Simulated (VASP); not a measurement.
Input of a VASP 6.6.1 run:

The input INCAR:

```
SYSTEM = LuBi2BrO4
ALGO     = Normal         ! electronic algorithm
EDIFF    = 1E-8           ! SCF threshold, eV
ENCUT    = 520            ! plane-wave cutoff, eV
GGA      = PS             ! functional
IBRION   = 8              ! ionic algorithm
ISIF     = 2              ! what is computed and relaxed
ISMEAR   = 0              ! smearing method
KPAR     = 4            
LASPH    = .TRUE.         ! aspherical terms in the spheres
LCHARG   = .FALSE.        ! write CHGCAR
LEPSILON = .TRUE.         ! dielectric tensor by DFPT
LREAL    = .FALSE.        ! projectors in reciprocal space
LWAVE    = .FALSE.        ! write WAVECAR
NELM     = 60             ! most SCF steps
NSW      = 1              ! ionic steps
PREC     = Accurate       ! precision mode
SIGMA    = 0.01           ! smearing width, eV
```

The input KPOINTS:

```
k-points
0
G
  6 6 2
  0 0 0
```

Contents of POSCAR:

```
LuBi2BrO4
1.0
    3.8351191813      0.0000000000      0.0000000000
    0.0000000000      3.8351191813      0.0000000000
    0.0000000000      0.0000000000      9.0834251354
Lu Bi Br O
1 2 1 4
Direct
    0.0000000000      0.0000000000      0.0000000000
    0.5000000000      0.5000000000      0.7290683954
    0.5000000000      0.5000000000      0.2709316046
    0.0000000000      0.0000000000      0.5000000000
    0.5000000000      0.0000000000      0.8531238793
    0.0000000000      0.5000000000      0.8531238793
    0.5000000000      0.0000000000      0.1468761207
    0.0000000000      0.5000000000      0.1468761207
```

Potentials or basis: VASP PAW PBE potentials, release 64 (Lu, Bi_d, Br, O).

Command:

```console
$ cat potpaw_PBE.64/Lu/POTCAR potpaw_PBE.64/Bi_d/POTCAR potpaw_PBE.64/Br/POTCAR potpaw_PBE.64/O/POTCAR > POTCAR
$ mpirun -np 4 vasp_std > vasp.out
```

(1) Predict the electronic dielectric tensor (diagonal).

(2) What does it give for the Born charges (mean of the diagonal)?

(3) Predict the highest phonon frequency at Γ, LO-TO splitting left out.

Answers

(1) 6.44, 6.44, 5.79.

(2) Lu +4.29; Bi +4.28; Br -1.91; O -2.73 e.

(3) 539 cm⁻¹.

The PBEsol phonon run behind this took 58 min (wall time) on 4 MPI ranks of Intel Xeon Platinum 8259CL (Skylake/Cascade Lake). The host was shared, so the time is rough.
